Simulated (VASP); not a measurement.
Write the native input for VASP 6.6.1 that does the following.

```yaml
Task: single point
Functional: PBEsol
Potentials_or_basis: VASP PAW PBE potentials, release 64 (Cu)
Cutoff: 520 eV
k_mesh: 20 × 20 × 4
Occupations: gaussian, width 0.15 eV
Spin: no spin polarisation
Dipole_correction: no
Further_INCAR_settings: ALGO = Fast; EDIFF = 1e-06; NBANDS = 42
```

The structure of Cu lies in POSCAR:

```
Cu
1.0
   -1.4427933200     -1.4427933200     -1.3760814500
   -1.4427933200     -1.4427933200      1.3760814500
   -9.7174200918      9.7174200918      0.0000000000
Cu
6
Direct
    0.5000000000      0.5000000000      0.0742226202
    0.0000000000      0.0000000000      0.8165972970
    0.5000000000      0.5000000000      0.3711724909
    0.0000000000      0.0000000000      0.2226975555
    0.5000000000      0.5000000000      0.6681223616
    0.0000000000      0.0000000000      0.5196474263
```

This cell differs from its parent crystal: the distance across one plane changed.

One way to write it, as run:

INCAR

```
ALGO = Fast ; EDIFF = 1E-6
ENCUT = 520 ; GGA = PS
ISIF = 2 ; ISMEAR = 0
LASPH = True ; LCHARG = True
LELF = True ; LREAL = False
LVHAR = True ; LWAVE = False
NBANDS = 42 ; NELM = 60
PREC = Accurate ; SIGMA = 0.15
```

KPOINTS

```
k-points
0
Gamma
  20 20 4
```

Potentials or basis: VASP PAW PBE potentials, release 64 (Cu).

Launch:

```bash
$ cat potpaw_PBE.64/Cu/POTCAR > POTCAR
$ mpirun -np 1 vasp_std > vasp.out
```

Results of the run:

The pressure is -3.2 GPa, the largest force is 0.217 eV/Å and the band gap on the k mesh is zero (bands 33 and 34 overlap by 5.66 eV).

Caveat: the cell differs from its parent crystal (the distance across one plane changed); the cell stands under tension; the PAW data sets were made with another functional, which shifts forces and pressure a little.

Wall time 23 min on 1 thread of Intel Xeon 8259CL, with other jobs on the host, peak memory 0.75 GiB.
